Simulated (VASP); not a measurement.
The system is Li2B3.

```
Li B
1.0
     3.38154    0.00000    0.00000
    -1.69077    2.92850    0.00000
     0.00000    0.00000    4.96889
Li B
2 3
Direct
  0.66667 0.33333 0.76255
  0.66667 0.33333 0.23745
  0.00000 0.00000 0.81525
  0.00000 0.00000 0.18475
  0.00000 0.00000 0.50000
```

The cell was generated, and may not be a known phase.

| Quantity | Value |
| --- | --- |
| Program | VASP 6.6.1 |
| Task | relaxation of cell and atoms |
| Functional | PBE |
| Potentials or basis | VASP PAW PBE potentials, release 64 (Li_sv, B) |
| Cutoff | 750 eV |
| k mesh | 5 × 5 × 3 |
| Occupations | gaussian, width 0.2 eV |
| Spin | no spin polarisation |

At the start: pressure 8.5 GPa; volume 9.84 Å³/atom.

Task: How do energy, volume and symmetry change on relaxing?

Result: Over 10 steps the energy falls by 431.9 meV/atom and the volume is 12.64 Å³/atom (+28.5 %); space group P-6m2 (No. 187, to 0.1 Å) before and after.

Step by step:
| step | energy change (eV) | largest force (eV/Å) | pressure (GPa) | volume (Å³) |
| --- | --- | --- | --- | --- |
| 1 | 0.0000 | 3.7599 | 8.45 | 49.21 |
| 2 | -0.9535 | 9.9521 | 21.62 | 52.31 |
| 3 | -1.6994 | 0.7844 | 11.86 | 51.37 |
| 4 | -1.7042 | 1.2190 | 12.34 | 51.45 |
| 5 | -2.0507 | 1.2431 | 3.97 | 57.60 |
| 6 | -2.0673 | 2.0328 | 1.64 | 60.23 |
| 7 | -2.1168 | 1.2031 | -2.21 | 66.26 |
| 8 | -2.1564 | 0.1539 | -1.02 | 63.80 |
| 9 | -2.1591 | 0.0691 | 0.29 | 63.02 |
| 10 | -2.1595 | 0.0683 | -0.06 | 63.22 |

Final structure:
```cif
data_structure
_symmetry_space_group_name_H-M 'P 1'
_symmetry_Int_Tables_number 1
_cell_length_a 3.9467
_cell_length_b 3.9467
_cell_length_c 4.6865
_cell_angle_alpha 90.000
_cell_angle_beta 90.000
_cell_angle_gamma 120.000
_cell_volume 63.22
loop_
_atom_site_label
_atom_site_type_symbol
_atom_site_fract_x
_atom_site_fract_y
_atom_site_fract_z
_atom_site_occupancy
Li1 Li 0.66667 0.33333 0.75150 1
Li2 Li 0.66667 0.33333 0.24850 1
B1 B 0.00000 0.00000 0.83447 1
B2 B 0.00000 0.00000 0.16553 1
B3 B 0.00000 0.00000 0.50000 1
```

Caveat: the k points lie up to 0.45 Å⁻¹ apart in the final cell, too coarse for converged energies and pressures of a metal; the volume moved by over 15 % at a fixed basis, so the end points are rough; an odd number of electrons without spin polarisation forces a metal; a magnetic or distorted state may lie lower; the relaxation stopped at a loose force limit of 0.08 eV/Å, so its end isn't a converged minimum.

The PBE cell relaxation behind this (5 atoms in its input) took 1.7 min of wall time on one MPI rank of AMD EPYC 7R13. Command: `mpirun -np 1 vasp_std > vasp.out`. The host was shared with other jobs, which can slow a run.
